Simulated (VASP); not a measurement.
# ZnO: single point with PBE

The system is ZnO.

```xyz
48
Lattice="-3.2794 -5.6801 5.2932 6.5588 0.0000 5.2932 -3.2794 5.6801 5.2932" Properties=species:S:1:pos:R:3 pbc="T T T"
Zn    0.0000   -1.8934    7.9430
Zn   -1.6397    0.9467    7.9430
Zn    1.6397   -4.7334    7.9430
Zn    3.2794   -1.8934    7.9430
Zn   -3.2794   -1.8934    7.9430
Zn    1.6397    0.9467    2.6498
Zn    1.6397    0.9467    7.9430
Zn   -4.9191    0.9467    7.9430
Zn    0.0000    3.7867    7.9430
Zn   -1.6397    0.9467    2.6498
Zn    3.2794    3.7867    7.9430
Zn    0.0000   -1.8934    2.6498
Zn   -1.6397   -0.9467    5.2964
Zn   -3.2794    1.8934    5.2964
Zn    0.0000   -3.7867    5.2964
Zn    1.6397   -0.9467    5.2964
Zn    1.6397   -0.9467   10.5897
Zn   -3.2794   -3.7867    5.2964
Zn    0.0000    1.8934    5.2964
Zn    0.0000    1.8934   10.5897
Zn   -1.6397    4.7334    5.2964
Zn    3.2794    1.8934    5.2964
Zn   -1.6397   -0.9467   10.5897
Zn    4.9191   -0.9467    5.2964
O     0.0000   -1.8934    9.9497
O    -1.6397    0.9467    9.9497
O     1.6397   -4.7334    9.9497
O     3.2794   -1.8934    9.9497
O    -3.2794   -1.8934    9.9497
O     1.6397    0.9467    4.6565
O     1.6397    0.9467    9.9497
O    -4.9191    0.9467    9.9497
O     0.0000    3.7867    9.9497
O    -1.6397    0.9467    4.6565
O     3.2794    3.7867    9.9497
O     0.0000   -1.8934    4.6565
O    -1.6397   -0.9467    7.3031
O    -3.2794    1.8934    7.3031
O     0.0000   -3.7867    7.3031
O     1.6397   -0.9467    7.3031
O     1.6397   -0.9467   12.5963
O    -3.2794   -3.7867    7.3031
O     0.0000    1.8934    7.3031
O     0.0000    1.8934   12.5963
O    -1.6397    4.7334    7.3031
O     3.2794    1.8934    7.3031
O    -1.6397   -0.9467   12.5963
O     4.9191   -0.9467    7.3031
```

```yaml
Program: VASP 6.6.1
Task: single point
Functional: PBE
Potentials_or_basis: VASP PAW PBE potentials, release 64 (Zn, O)
Cutoff: 520 eV
k_mesh: 3 × 3 × 3
Occupations: gaussian, width 0.01 eV
Spin: no spin polarisation
Dipole_correction: no
Further_INCAR_settings: LREAL = Auto; ALGO = Normal; EDIFF = 1e-07; NBANDS = 246
```

The pressure is 0.9 GPa and the band gap on the k mesh is 0.73 eV.

Levels at points of the mesh, in eV from the valence-band top:
| k point | band 213 | band 214 | band 215 | band 216 | band 217 | band 218 | band 219 | band 220 |
| --- | --- | --- | --- | --- | --- | --- | --- | --- |
| (0.00, 0.00, 0.00) | -0.75 | -0.08 | 0.00 | 0.00 | 0.73 | 4.31 | 4.31 | 4.31 |

Wall time 3.1 min on 1 × NVIDIA H100 80GB with 1 thread of AMD EPYC 7R13 Processor (Zen 3) (shared host), peak memory 1.8 GiB.

Caveat: semilocal functionals underestimate gaps, and a narrow one can read as zero.
